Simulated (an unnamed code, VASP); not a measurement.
## One calculation of SrIn2SnSe4, two programs

```
CELL_PARAMETERS angstrom
-3.64918 3.64918 4.33912
3.64918 -3.64918 4.33912
3.64918 3.64918 -4.33912
ATOMIC_POSITIONS crystal
Sn 0.00000 0.00000 0.00000
Sr 0.50000 0.50000 0.00000
In 0.25000 0.75000 0.50000
In 0.75000 0.25000 0.50000
Se 0.03526 0.03526 0.41320
Se 0.96474 0.37794 0.00000
Se 0.62206 0.62206 0.58680
Se 0.37794 0.96474 0.00000
```

Alike in both runs: task single point; functional PBE; k mesh 7 × 7 × 7; occupations fermi-dirac, width 0.013 eV; no spin polarisation.

|  | VASP | unnamed code |
| --- | --- | --- |
| version | VASP 6.6.1 | unnamed code |
| potentials or method | VASP PAW PBE potentials, release 64 (Sn_d, Sr_sv, In_d, Se) | PAW plane waves |
| plane-wave cutoff (eV) | 520 | 420 |
| valence electrons in the cell | 74 | 114 |

|  | VASP | unnamed code | unnamed code less VASP |
| --- | --- | --- | --- |
| pressure (GPa) | 5.9 | 5.9 | -0.04 |
| traceless stress, the component that is largest in VASP (GPa) | -3.96 | -3.95 | +0.013 |
| rms of the force components (eV/Å) | 0.383 | 0.382 | -0.0005 |

Atom by atom the forces differ by 0.001 eV/Å (rms over components). VASP's potentials hold 74 valence electrons a cell and the unnamed code's 114, so a difference there can come from the potentials and not from the codes.
